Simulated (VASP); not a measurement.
Input of a VASP 6.6.1 run:

Contents of INCAR:

```
SYSTEM = Sn2HO2
PREC = Accurate
ENCUT = 520
EDIFF = 1E-6
ISMEAR = 0
SIGMA = 0.05
LREAL = .False.
LASPH = .True.
NELM = 150
ALGO = Normal
ISIF = 2
LWAVE = .False.
LCHARG = .False.
ISPIN = 2
MAGMOM = 0 0 0 0 1
LORBIT = 11
LDIPOL = .True.
IDIPOL = 3
DIPOL = 0.5 0.5 0.303
GGA = PE
IVDW = 12
NBANDS = 32
```

Contents of KPOINTS:

```
regular mesh
0
Gamma
  7 7 1
  0 0 0
```

Contents of POSCAR:

```
Sn2HO2
1.0
    3.8201629938      0.0000000000      0.0000000000
    0.0000000000      3.8201629938      0.0000000000
    0.0000000000      0.0000000000     19.3630415395
Sn O H
2 2 1
Direct
    0.7500000000      0.2500000000      0.2065791158
    0.2500000000      0.7500000000      0.3286178737
    0.2500000000      0.2500000000      0.2675984948
    0.7500000000      0.7500000000      0.2675984948
    0.2500000000      1.0000000000      0.4422363874
```

Potentials or basis: VASP PAW PBE potentials, release 64 (Sn_d, O, H).

Run with:

```console
$ cat potpaw_PBE.64/Sn_d/POTCAR potpaw_PBE.64/O/POTCAR potpaw_PBE.64/H/POTCAR > POTCAR
$ mpirun -np 1 vasp_std > vasp.out
```

Predict the dispersion energy per atom.

-0.122 eV.

What does it give for the site moments?

Sn +0.01, +0.14; O +0.06; H +0.28 μB.

Estimate the largest force.

0.520 eV/Å.

Forces in eV/Å, atoms in the order of the input:
```
Sn   0.000 -0.023 -0.027
Sn   0.000  0.198  0.481
O    0.000 -0.214 -0.061
O    0.000  0.076  0.050
H    0.000 -0.037 -0.442
```

Run time: the PBE+D3(BJ) single point behind this (5 atoms in its input) needed 4.4 min on one MPI rank of virtual AMD Turin. The host was shared with other jobs.
